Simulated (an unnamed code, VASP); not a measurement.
**One calculation of Hf3TiN4, two programs**

```
Hf Ti N
1.0
     3.12735    0.00000    0.00000
    -1.56368    2.70837    0.00000
     0.00000    0.00000   10.79416
Hf Ti N
3 1 4
Direct
  0.66667 0.33333 0.50000
  0.33333 0.66667 0.75588
  0.33333 0.66667 0.24412
  0.66667 0.33333 0.00000
  0.00000 0.00000 0.62743
  0.00000 0.00000 0.11865
  0.00000 0.00000 0.88135
  0.00000 0.00000 0.37257
```

Alike in both runs: functional revPBE; k mesh 12 × 12 × 4; occupations gaussian, width 0.1 eV; no spin polarisation.

The unnamed code relaxed the structure, and its values are those at the end. VASP's run is a single point on that final structure, the one shown.

|  | VASP | unnamed code |
| --- | --- | --- |
| version | VASP 6.6.1 | unnamed code |
| potentials or method | VASP PAW PBE potentials, release 64 (Hf_pv, Ti_sv, N) | scalar-relativistic, plane waves, PAW |
| plane-wave cutoff (eV) | 520 | 420 |
| valence electrons in the cell | 62 | 110 |

|  | VASP | unnamed code | unnamed code less VASP |
| --- | --- | --- | --- |
| gap on the k mesh at the Fermi level (eV) | none | none | - |
| pressure (GPa) | -1.7 | 0.0 | +1.72 |
| rms of the force components (eV/Å) | 0.034 | 0.000 | -0.0333 |

VASP's potentials were made for PBE, not for revPBE. A gap of «none» marks a metal or a gap that the smearing closes. VASP's potentials hold 62 valence electrons a cell and the unnamed code's 110, so a difference there can come from the potentials and not from the codes.

Spin-orbit coupling is off throughout.

How long it took:

- unnamed code: 113 s of wall time on 4 threads of an Arm Neoverse V1, started by `dft run input.yaml --threads 4 --pin off --max-ram 8192MiB --backend cpu --events-out ev --progress --plain --runs-dir out`.

Each time is that of a single run on a shared host, so it is rough. The unnamed code's time covers its whole relaxation, of 8 steps. The unnamed code was a development build. These times show the scale of the cost.
